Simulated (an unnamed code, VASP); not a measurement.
**Two plane-wave programs on SiGe4W**

Contents of INCAR:

```
SYSTEM = SiGe4W
  ALGO = Normal
  EDIFF = 1E-6
  EDIFFG = -0.04
  ENCUT = 600
  GGA = PE
  IBRION = 2
  ISIF = 3
  ISMEAR = 0
  LASPH = .True.
  LCHARG = .False.
  LREAL = .False.
  LWAVE = .False.
  NELM = 60
  NSW = 90
  PREC = Accurate
  SIGMA = 0.1
```

File KPOINTS:

```
k-points
0
Gamma
  4 4 4
  0 0 0
```

POSCAR

```
SiGe4W
1.0
    3.8382813800      0.0000000000      0.0000000000
    0.0000000000      3.8382813800      0.0000000000
    0.0000000000      0.0000000000      6.7460226700
Si Ge W
1 4 1
Direct
    0.5000000000      0.5000000000      0.5000000000
    0.5000000000      0.0000000000      0.0000000000
    0.0000000000      0.5000000000      0.0000000000
    0.0000000000      0.0000000000      0.2737000000
    0.0000000000      0.0000000000      0.7263000000
    0.0000000000      0.0000000000      0.0000000000
```

Input for the unnamed code:

```yaml
crystal:
  lattice:
    - [3.83828138, 0.0, 0.0]
    - [0.0, 3.83828138, 0.0]
    - [0.0, 0.0, 6.74602267]
  atoms:
    - { symbol: Si, position: [0.5, 0.5, 0.5] }
    - { symbol: Ge, position: [0.5, 0.0, 0.0] }
    - { symbol: Ge, position: [0.0, 0.5, 0.0] }
    - { symbol: Ge, position: [0.0, 0.0, 0.2737] }
    - { symbol: Ge, position: [0.0, 0.0, 0.7263] }
    - { symbol: W, position: [0.0, 0.0, 0.0] }
basis:
  ecutwfc: 420
kpoints:
  mp_grid: { grid: [4, 4, 4] }
hamiltonian:
  xc: pbe
scf:
  occupations: { method: gaussian, width: 0.1 }
  lower_state_search: "off"
output:
  forces: true
  stress: true
  eigenvalues: true
relax:
  adjacent_minimum: "off"
  f_tol: 0.04
  max_steps: 70
  cell: { stress_tol: 0.4 }
```

Change from the starting cell: species swapped into the AlTlF4 type (P4/mmm, No. 123).

Alike in both runs: task relaxation of cell and atoms; functional PBE; k mesh 4 × 4 × 4; occupations gaussian, width 0.1 eV; no spin polarisation.

|  | VASP | unnamed code |
| --- | --- | --- |
| version | VASP 6.6.1 | unnamed code |
| potentials or method | VASP PAW PBE potentials, release 64 (Si, Ge_d, W_sv), cutoff 600 eV | scalar-relativistic, plane waves, PAW |
| valence electrons in the cell | 74 | 74 |

The unnamed code gave:

| Item | Value |
| --- | --- |
| gap on the k mesh at the Fermi level, each at its own relaxed structure (eV) | none |
| relaxed volume (Å³/atom) | 27.73 |
| relaxed length of the cell vector where the two differ most in proportion (Å) | 4.796 |

**Question.** What did VASP give for the same quantities?

**Answer.** gap on the k mesh at the Fermi level, each at its own relaxed structure (eV): none; relaxed volume (Å³/atom): 27.66; relaxed length of the cell vector where the two differ most in proportion (Å): 4.792.

A gap of «none» marks a metal or a gap that the smearing closes.

The k mesh is coarse, so the values compare programs but aren't converged. Neither program's run includes spin-orbit coupling. Noted on VASP's run: the volume moved by over 15 %.

Cost of the runs:

- unnamed code: 62 s of wall time on 1 thread of an Intel Xeon Gold 6455B (Sapphire Rapids), started by `dft run input.yaml --threads 1 --pin off --max-ram 2560MiB --backend cpu --events-out ev --progress --plain --runs-dir out`.

Each time is that of a single run on a shared host, so it is rough. The unnamed code's time covers its whole relaxation, of 14 steps. The unnamed code was a development build.
